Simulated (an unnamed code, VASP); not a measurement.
One calculation of BiB2Sb, two programs

Contents of INCAR:

```
SYSTEM = BiB2Sb
PREC = Accurate
ENCUT = 520
EDIFF = 1E-7
ISMEAR = 0
SIGMA = 0.01
LREAL = .False.
LASPH = .True.
NELM = 100
ALGO = Normal
ISIF = 2
LWAVE = .False.
LCHARG = .False.
GGA = PE
NBANDS = 21
```

File KPOINTS:

```
Automatic mesh
0
Gamma
  6 6 6
  0 0 0
```

POSCAR

```
BiB2Sb
1.0
    3.7932038770      0.0000000000      0.0000000000
    0.0000000000      3.7932038770      0.0000000000
    0.0000000000      0.0000000000      5.3645596107
Sb B Bi
1 2 1
Direct
    0.0000000000      0.0000000000      0.0000000000
    0.0000000000      0.5000000000      0.7618180394
    0.5000000000      0.0000000000      0.2381819606
    0.5000000000      0.5000000000      0.5000000000
```

Input for the unnamed code:

```yaml
crystal:
  lattice:
    - [3.793203877, 0.0, 0.0]
    - [0.0, 3.793203877, 0.0]
    - [0.0, 0.0, 5.3645596107]
  atoms:
    - { symbol: Sb, position: [0.0, 0.0, 0.0] }
    - { symbol: B, position: [0.0, 0.5, 0.7618180394] }
    - { symbol: Bi, position: [0.5, 0.5, 0.5] }
    - { symbol: B, position: [0.5, 0.0, 0.2381819606] }
kpoints:
  mp_grid: { grid: [6, 6, 6] }
  band_path:
    path:
      - [0.0, 0.0, 0.0]
      - [0.0, 0.5, 0.0]
      - [0.5, 0.5, 0.0]
      - [0.0, 0.0, 0.5]
      - [0.0, 0.5, 0.5]
      - [0.5, 0.5, 0.5]
      - [0.0, 0.0, 0.205729]
      - [0.0, 0.0, 0.05]
    npoints: 1
hamiltonian:
  xc: pbe
scf:
  occupations: { method: fixed }
  n_extra_bands: 5
output:
  forces: true
  stress: true
  eigenvalues: true
```

Alike in both runs: task single point; functional PBE; k mesh 6 × 6 × 6; no spin polarisation.

```csv
,VASP,unnamed code
version,VASP 6.6.1,unnamed code
potentials or method,"VASP PAW PBE potentials, release 64 (Sb, B, Bi_d)","plane waves, PAW"
plane-wave cutoff (eV),520,420
occupations,"gaussian, width 0.01 eV",fixed
valence electrons in the cell,26,36
```

```tsv
	VASP	unnamed code	unnamed code less VASP
gap on the k mesh at the Fermi level (eV)	0.64	0.64	+0.006
pressure (GPa)	1.5	1.3	-0.18
rms of the force components (eV/Å)	0.015	0.003	-0.0115
```

VASP's potentials hold 26 valence electrons a cell and the unnamed code's 36, so a difference there can come from the potentials and not from the codes.

Spin-orbit coupling is off throughout.

How long it took:

- unnamed code: 4.4 s of wall time on 2 threads of an Arm Neoverse V1, started by `dft run input.yaml --threads 2 --pin off --max-ram 2764MiB --backend cpu --events-out ev --progress --plain --runs-dir out`.

Each run was timed once on a host shared with other jobs, which can slow it. A run may also have computed things that aren't shown. The unnamed code was a development build.
